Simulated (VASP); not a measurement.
# BaLiF3 (P4/mmm) in VASP: single point with LDA

Aim: the single point of BaLiF3 with LDA.

Everything below comes from runs of VASP 6.6.1. Logs are shortened: lines on timing, memory, paths and dates and some standing lists are left out, and cuts for length are marked.

**1. The cell of the first run**

The structure is tetragonal, space group P4/mmm (No. 123). The conventional cell has a = 3.789 Å, b = 3.789 Å, c = 3.989 Å, α = 90.00°, β = 90.00°, γ = 90.00°. Ba (site symmetry 4/mmm) has 12 F at 2.68 to 2.75 Å and 8 Li at 3.34 Å within 3.5 Å. Li (site symmetry 4/mmm) has 6 F at 1.89 to 1.99 Å within 2.5 Å. F (site symmetry mmm) has 2 Li at 1.89 Å within 2.5 Å. Within 2.8 Å of F (site symmetry 4/mmm) lie 2 Li at 1.99 Å and 4 Ba at 2.68 Å and 8 F at 2.75 Å.

**2. Single point, LDA (strain -0.0500 x Voigt [1, 1, 0, 0, 0, 0])**

File INCAR:

```
PREC = Accurate
ENCUT = 1350
EDIFF = 1E-6
ISMEAR = 0
SIGMA = 0.05
LREAL = F
LASPH = T
NELM = 120
ALGO = Normal
ISIF = 2
LWAVE = F
LCHARG = F
GGA = CA
NBANDS = 25
GGA_COMPAT = F
```

File KPOINTS:

```
regular mesh
0
Gamma
  6 6 6
```

File POSCAR:

```
BaLiF3
1.0
    3.7891525580      0.0000000000      0.0000000000
    0.0000000000      3.7891525580      0.0000000000
    0.0000000000      0.0000000000      3.9885816400
Ba Li F
1 1 3
Direct
    0.0000000000      0.0000000000      0.0000000000
    0.5000000000      0.5000000000      0.5000000000
    0.0000000000      0.5000000000      0.5000000000
    0.5000000000      0.5000000000      0.0000000000
    0.5000000000      0.0000000000      0.5000000000
```

Potentials or basis: VASP PAW LDA potentials, release 64 (Ba_sv, Li_sv, F_h).

Command:

```
$ cat potpaw_LDA.64/Ba_sv/POTCAR potpaw_LDA.64/Li_sv/POTCAR potpaw_LDA.64/F_h/POTCAR > POTCAR
$ mpirun -np 1 vasp_std > vasp.out
```

OUTCAR:

```text
PREC = Accurate
   ENCUT = 1350
   EDIFF = 1E-6
   ISMEAR = 0
   LREAL = F
   LASPH = T
   NELM = 120
   ISIF = 2
   GGA = CA

 ion  position               nearest neighbor table
   1  0.000  0.000  0.000-   4 2.68   4 2.68   4 2.68   4 2.68   5 2.75   3 2.75   3 2.75   3 2.75
                             5 2.75   5 2.75   5 2.75   3 2.75   2 3.34   2 3.34   2 3.34   2 3.34
   2  0.500  0.500  0.500-   3 1.89   5 1.89   5 1.89   3 1.89   4 1.99   4 1.99   1 3.34   1 3.34
                             1 3.34   1 3.34   1 3.34   1 3.34   1 3.34   1 3.34
   3  0.000  0.500  0.500-   2 1.89   2 1.89   1 2.75   1 2.75   1 2.75   1 2.75
   4  0.500  0.500  0.000-   2 1.99   2 1.99   1 2.68   1 2.68   1 2.68   1 2.68
   5  0.500  0.000  0.500-   2 1.89   2 1.89   1 2.75   1 2.75   1 2.75   1 2.75

  LATTYP: Found a simple tetragonal cell.
 ALAT       =     3.7891525580
 C/A-ratio  =     1.0526315789

  Lattice vectors:

 A1 = (   3.7891525580,   0.0000000000,   0.0000000000)
 A2 = (   0.0000000000,   3.7891525580,   0.0000000000)
 A3 = (   0.0000000000,   0.0000000000,   3.9885816400)

Analysis of symmetry for initial positions (statically):
=====================================================================
 Subroutine PRICEL returns:
 Original cell was already a primitive cell.

 Routine SETGRP: Setting up the symmetry group for a
 simple tetragonal supercell.

 Subroutine GETGRP returns: Found 16 space group operations
 (whereof 16 operations were pure point group operations)
 out of a pool of 16 trial point group operations.

The static configuration has the point symmetry D_4h.

Analysis of symmetry for dynamics (positions and initial velocities):
=====================================================================
 Subroutine PRICEL returns:
 Original cell was already a primitive cell.

 Routine SETGRP: Setting up the symmetry group for a
 simple tetragonal supercell.

 Subroutine GETGRP returns: Found 16 space group operations
 (whereof 16 operations were pure point group operations)
 out of a pool of 16 trial point group operations.

The dynamic configuration has the point symmetry D_4h.

 Subroutine INISYM returns: Found 16 space group operations
 (whereof 16 operations are pure point group operations),
 and found     1 'primitive' translations

----------------------------------------------------------------------------------------

                                     Primitive cell

  volume of cell :      57.2668

  direct lattice vectors                    reciprocal lattice vectors
     3.789152558  0.000000000  0.000000000     0.263911253  0.000000000  0.000000000
     0.000000000  3.789152558  0.000000000     0.000000000  0.263911253  0.000000000
     0.000000000  0.000000000  3.988581640     0.000000000  0.000000000  0.250715691

  length of vectors
     3.789152558  3.789152558  3.988581640     0.263911253  0.263911253  0.250715691

  position of ions in fractional coordinates (direct lattice)
     0.000000000  0.000000000  0.000000000
     0.500000000  0.500000000  0.500000000
     0.000000000  0.500000000  0.500000000
     0.500000000  0.500000000  0.000000000
     0.500000000  0.000000000  0.500000000

  ion indices of the primitive-cell ions
   primitive index   ion index
                 1           1
                 2           2
                 3           3
                 4           4
                 5           5

----------------------------------------------------------------------------------------

 KPOINTS: regular mesh

Automatic generation of k-mesh.
 Grid dimensions read from file:
 generate k-points for:    6    6    6

 Generating k-lattice:

  Cartesian coordinates                     Fractional coordinates (reciprocal lattice)
     0.043985209  0.000000000  0.000000000     0.166666667  0.000000000  0.000000000
     0.000000000  0.043985209  0.000000000     0.000000000  0.166666667  0.000000000
     0.000000000  0.000000000  0.041785948     0.000000000  0.000000000  0.166666667

  Length of vectors
     0.043985209  0.043985209  0.041785948

  Shift w.r.t. Gamma in fractional coordinates (k-lattice)
     0.000000000  0.000000000  0.000000000

 Subroutine IBZKPT returns following result:
 ===========================================

 Found     40 irreducible k-points:

 Following reciprocal coordinates:
            Coordinates               Weight
  0.000000  0.000000  0.000000      1.000000
  0.166667  0.000000  0.000000      4.000000
  0.333333  0.000000  0.000000      4.000000
  0.500000  0.000000  0.000000      2.000000
  0.166667  0.166667  0.000000      4.000000
  0.333333  0.166667  0.000000      8.000000
[... 16 lines left out ...]
  0.333333  0.000000  0.333333      8.000000
  0.500000  0.000000  0.333333      4.000000
 [... further k-points ...]
   k-points           NKPTS =     40   k-points in BZ     NKDIM =     40   number of bands    NBANDS=     25
   number of dos      NEDOS =    301   number of ions     NIONS =      5
   total plane-waves  NPLWV = 110592
   dimension x,y,z NGX =    48 NGY =   48 NGZ =   48
   dimension x,y,z NGXF=    96 NGYF=   96 NGZF=   96
   ions per type =               1   1   3
   NGX,Y,Z   is equivalent  to a cutoff of  21.06, 21.06, 20.01 a.u.
   NGXF,Y,Z  is equivalent  to a cutoff of  42.12, 42.12, 40.01 a.u.
 SYSTEM =  unknown system
   PREC   = accura    normal or accurate (medium, high low for compatibility)
   ISTART =      0    job   : 0-new  1-cont  2-samecut
   ICHARG =      2    charge: 1-file 2-atom 10-const
   ISPIN  =      1    spin polarized calculation?
   LNONCOLLINEAR =      F non collinear calculations
   LSORBIT =      F    spin-orbit coupling
   LASPH  =      T    aspherical Exc in radial PAW
   ENCUT  = 1350.0 eV  99.22 Ry    9.96 a.u.  11.35 11.35 11.95*2*pi/ulx,y,z
   NELM   =    120;   NELMIN=  2; NELMDL= -5     # of ELM steps
   EDIFF  = 0.1E-05   stopping-criterion for ELM
   LREAL  =      F    real-space projection
   EDIFFG = 0.1E-04   stopping-criterion for IOM
   NSW    =      0    number of steps for IOM
   IBRION =     -1    ionic relax: 0-MD 1-quasi-New 2-CG
   NFREE  =      0    steps in history (QN), initial steepest desc. (CG)
   ISIF   =      2    stress and relaxation
   ISYM   =      2    0-nonsym 1-usesym 2-fastsym
   POTIM  = 0.5000    time-step for ionic-motion
   TEBEG  =    0.0;   TEEND  =   0.0 temperature during run
   PSTRESS=    0.0 pullay stress
   NELECT =      34.0000    total number of electrons
   NUPDOWN=      -1.0000    fix difference up-down
   EMIN   =  10.00;   EMAX   =-10.00  energy-range for DOS
   EFERMI =   0.00;   METHOD = LEGACY
   ISMEAR =     0;   SIGMA  =   0.05  broadening in eV -4-tet -1-fermi 0-gaus
   EFERMI_NEDOS =   21; number of points for ismear=-14 and -15
   IALGO  =     38    algorithm
   IMIX   =      4    mixing-type and parameters
     AMIX     =   0.40;   BMIX     =  1.00
     AMIX_MAG =   1.60;   BMIX_MAG =  1.00
  volume/ion in A,a.u.               =      11.45        77.29
  Fermi-wavevector in a.u.,A,eV,Ry     =   1.375942  2.600154 25.758787  1.893217
  Thomas-Fermi vector in A             =   2.501232
   LORBIT       =      0    0 simple, 1 ext, 2 COOP (PROOUT), +10 PAW based schemes
   GGA     = CA    functional components
   LHFCALC =     F    Hartree Fock is set to
   AEXX    =    0.0000 exact exchange contribution
   IVDW    =     0    specifies the selected vdW correction
   LEPSILON=     F    determine dielectric tensor
   LRPA    =     F    only Hartree local field effects (RPA)
 non-spin polarized calculation
 Gauss-broadening in eV      SIGMA  =   0.05
  energy-cutoff  :     1350.00
  volume of cell :       57.27
 maximum number of plane-waves:      6478
 NGX is ok and might be reduce to    48

 number of electron      34.0000006 magnetization

 Free energy of the ion-electron system (eV)
  ---------------------------------------------------
  ext. energy  EPLUGINS =         0.00000000
  ---------------------------------------------------
  free energy    TOTEN  =       -29.23858996 eV

  energy without entropy =      -29.23858996  energy(sigma->0) =      -29.23858996

 E-fermi :   0.5673     XC(G=0): -11.2540

 val. band max:        0.2879358526   @ k =   0.1667   0.1667   0.0000
 cond. band min:       6.5693033309   @ k =   0.0000   0.0000   0.0000
 fundamental gap:      6.2813674783
 Fermi energy:         0.5672888486

 k-point     1 :       0.0000    0.0000    0.0000
  band No.  band energies     occupation
      1     -39.2130      2.00000
      2     -23.0202      2.00000
      3     -19.1028      2.00000
      4     -18.8727      2.00000
      5     -18.6448      2.00000
      6      -8.0914      2.00000
[... 17 lines left out ...]
     24      17.2216      0.00000
     25      18.2087      0.00000

 k-point     2 :       0.1667    0.0000    0.0000
  band No.  band energies     occupation
      1     -39.2121      2.00000
      2     -22.9468      2.00000
      3     -19.1819      2.00000
      4     -18.8769      2.00000
      5     -18.6957      2.00000
      6      -8.0068      2.00000
[... 17 lines left out ...]
     24      17.2711      0.00000
     25      17.4398      0.00000

 k-point     3 :       0.3333    0.0000    0.0000
  band No.  band energies     occupation
      1     -39.2103      2.00000
      2     -22.7854      2.00000
      3     -19.3941      2.00000
      4     -18.8834      2.00000
      5     -18.7574      2.00000
      6      -7.8576      2.00000
[... 17 lines left out ...]
     24      16.2191      0.00000
     25      18.0451      0.00000

 k-point     4 :       0.5000    0.0000    0.0000
  band No.  band energies     occupation
      1     -39.2093      2.00000
      2     -22.6957      2.00000
      3     -19.5212      2.00000
      4     -18.8873      2.00000
      5     -18.7745      2.00000
      6      -7.8318      2.00000
[... 17 lines left out ...]
     24      15.3093      0.00000
     25      16.3229      0.00000

 k-point     5 :       0.1667    0.1667    0.0000
  band No.  band energies     occupation
      1     -39.2112      2.00000
      2     -22.8781      2.00000
      3     -19.2321      2.00000
      4     -18.8753      2.00000
      5     -18.7610      2.00000
      6      -8.0570      2.00000
[... 17 lines left out ...]
     24      17.2814      0.00000
     25      17.4621      0.00000

 k-point     6 :       0.3333    0.1667    0.0000
  band No.  band energies     occupation
      1     -39.2094      2.00000
      2     -22.7287      2.00000
      3     -19.3777      2.00000
      4     -18.9052      2.00000
      5     -18.8243      2.00000
      6      -8.0819      2.00000
[... 17 lines left out ...]
     24      16.1969      0.00000
     25      17.1721      0.00000
[... 393 lines left out ...]
 k-point    21 :       0.0000    0.0000    0.3333
  band No.  band energies     occupation
      1     -39.2116      2.00000
      2     -22.8543      2.00000
      3     -19.3100      2.00000
      4     -19.0096      2.00000
      5     -18.6327      2.00000
      6      -7.7875      2.00000
[... 17 lines left out ...]
     24      15.7950      0.00000
     25      17.3841      0.00000

 k-point    22 :       0.1667    0.0000    0.3333
  band No.  band energies     occupation
      1     -39.2107      2.00000
      2     -22.7908      2.00000
      3     -19.2891      2.00000
      4     -19.0703      2.00000
      5     -18.6881      2.00000
      6      -7.9758      2.00000
[... 17 lines left out ...]
     24      15.7907      0.00000
     25      16.8719      0.00000

 k-point    23 :       0.3333    0.0000    0.3333
  band No.  band energies     occupation
      1     -39.2089      2.00000
      2     -22.6540      2.00000
      3     -19.3230      2.00000
      4     -19.1117      2.00000
      5     -18.8130      2.00000
      6      -8.1432      2.00000
[... 17 lines left out ...]
     24      15.3250      0.00000
     25      16.1536      0.00000

 k-point    24 :       0.5000    0.0000    0.3333
  band No.  band energies     occupation
      1     -39.2079      2.00000
      2     -22.5796      2.00000
      3     -19.3970      2.00000
      4     -19.0462      2.00000
      5     -18.9107      2.00000
      6      -8.1719      2.00000
[... 17 lines left out ...]
     24      14.8559      0.00000
     25      16.3062      0.00000

 [... further k-points ...]
[... 5 lines left out ...]
  --------------------------------------------------------------------------------------
  -------------------------------------------------------------------------------------
  Total        2.1538898      2.1538898     -0.0098050      0.0000000     -0.0000000      0.0000000
  in kB       60.2603140     60.2603140     -0.2743200      0.0000000     -0.0000000      0.0000000
  external PRESSURE =      40.0821027 kB  Pullay stress =       0.0000000 kB

 VOLUME and BASIS-vectors are now :
 -----------------------------------------------------------------------------
  energy-cutoff  :     1350.00
  volume of cell :       57.27
      direct lattice vectors                 reciprocal lattice vectors
     3.789152558  0.000000000  0.000000000     0.263911253  0.000000000  0.000000000
     0.000000000  3.789152558  0.000000000     0.000000000  0.263911253  0.000000000
     0.000000000  0.000000000  3.988581640     0.000000000  0.000000000  0.250715691

 POSITION                                       TOTAL-FORCE (eV/Angst)
 -----------------------------------------------------------------------------------
      0.00000      0.00000      0.00000         0.000000      0.000000      0.000000
      1.89458      1.89458      1.99429         0.000000      0.000000      0.000000
      0.00000      1.89458      1.99429         0.000000      0.000000      0.000000
      1.89458      1.89458      0.00000         0.000000      0.000000      0.000000
      1.89458      0.00000      1.99429         0.000000      0.000000      0.000000
 -----------------------------------------------------------------------------------
    total drift:                                0.000000      0.000000     -0.000000

  FREE ENERGIE OF THE ION-ELECTRON SYSTEM (eV)
  ---------------------------------------------------
  free  energy   TOTEN  =       -29.2385899633 eV

  energy  without entropy=      -29.2385899633  energy(sigma->0) =      -29.23858996
```

Wall time 97 s (1 thread of Intel Xeon 6975P-C (Granite Rapids), shared host); peak memory 0.41 GiB.

What came out:

```yaml
Free_energy: -29.2386 eV
Pressure: 4.0 GPa
Band_gap_on_the_k_mesh: 6.28 eV (least direct gap 6.29 eV)
```

Levels at points of the mesh, in eV from the valence-band top:
| k point | band 15 | band 16 | band 17 | band 18 | band 19 | band 20 |
| --- | --- | --- | --- | --- | --- | --- |
| (0.00, 0.00, 0.00) | -0.03 | -0.01 | -0.01 | 6.28 | 6.86 | 8.84 |
| (0.50, 0.00, 0.00) | -0.85 | -0.85 | -0.63 | 8.43 | 9.23 | 10.70 |
| (0.50, 0.50, 0.00) | -0.66 | -0.21 | -0.07 | 9.33 | 10.03 | 11.09 |
| (0.00, 0.00, 0.50) | -0.98 | -0.47 | -0.47 | 7.81 | 8.86 | 10.88 |
| (0.50, 0.00, 0.50) | -0.62 | -0.45 | -0.41 | 9.26 | 9.34 | 11.50 |
| (0.50, 0.50, 0.50) | -0.38 | -0.20 | -0.03 | 8.26 | 8.26 | 8.29 |

Caveat: the cell differs from its parent crystal (strain -0.0500 x Voigt [1, 1, 0, 0, 0, 0]); the stress differs along the axes, from -0 to 6 GPa; spin-orbit coupling is left out, which moves the levels of the heavy elements.
